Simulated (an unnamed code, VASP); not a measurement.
# Ge in VASP and in the unnamed code

Contents of INCAR:

```
PREC = Accurate
ENCUT = 520
EDIFF = 1E-6
ISMEAR = 0
SIGMA = 0.1
LREAL = False
LASPH = True
NELM = 80
ALGO = Normal
ISIF = 2
LWAVE = False
LCHARG = True
GGA = PE
LELF = True
LVHAR = True
NBANDS = 21
```

The input KPOINTS:

```
regular mesh
0
Gamma
  4 4 6
```

POSCAR

```
Ge
1.0
    2.5348427700     -2.8434658300      0.0000000000
    2.5348427700      2.8434658300      0.0000000000
    0.0000000000      0.0000000000      2.6323346700
Ge
2
Direct
    0.7810797100      0.2189202900      0.0000000000
    0.2189202900      0.7810797100      0.0000000000
```

Input for the unnamed code:

```yaml
crystal:
  lattice:
    - [2.53484277, -2.84346583, 0.0]
    - [2.53484277, 2.84346583, 0.0]
    - [0.0, 0.0, 2.63233467]
  atoms:
    - { symbol: Ge, position: [0.78107971, 0.21892029, 0.0] }
    - { symbol: Ge, position: [0.21892029, 0.78107971, 0.0] }
basis:
  ecutwfc: 420
kpoints:
  mp_grid: { grid: [4, 4, 6] }
hamiltonian:
  xc: pbe
scf:
  occupations: { method: gaussian, width: 0.1 }
  lower_state_search: "off"
output:
  forces: true
  stress: true
  eigenvalues: true
```

Alike in both runs: task single point; functional PBE; k mesh 4 × 4 × 6; occupations gaussian, width 0.1 eV; no spin polarisation.

```csv
,VASP,unnamed code
version,VASP 6.6.1,unnamed code
potentials or method,"VASP PAW PBE potentials, release 64 (Ge_d)","scalar-relativistic, plane waves, PAW"
plane-wave cutoff (eV),520,420
valence electrons in the cell,28,28
```

VASP gave:

```
gap on the k mesh at the Fermi level (eV)                     : none
pressure (GPa)                                                : 7.0
traceless stress, the component that is largest in VASP (GPa) : -0.84
rms of the force components (eV/Å)                            : 0.271
```

Question: Estimate the unnamed code's values.

Answer: gap on the k mesh at the Fermi level (eV): none; pressure (GPa): 7.2; traceless stress, the component that is largest in VASP (GPa): -0.84; rms of the force components (eV/Å): 0.271.

Atom by atom the forces differ by 0.001 eV/Å (rms over components). A gap of «none» marks a metal or a gap that the smearing closes.

The k mesh is coarse, so the values compare programs but aren't converged.

Time and hardware:

- unnamed code: 1 s of wall time on 1 thread of an Arm Neoverse V2, started by `dft run input.yaml --threads 1 --pin off --max-ram 2560MiB --backend cpu --events-out ev --progress --plain --runs-dir out`.

Each run was timed once on a host shared with other jobs, which can slow it. A time includes anything else that the run computed. The unnamed code was a development build. These times show the scale of the cost.
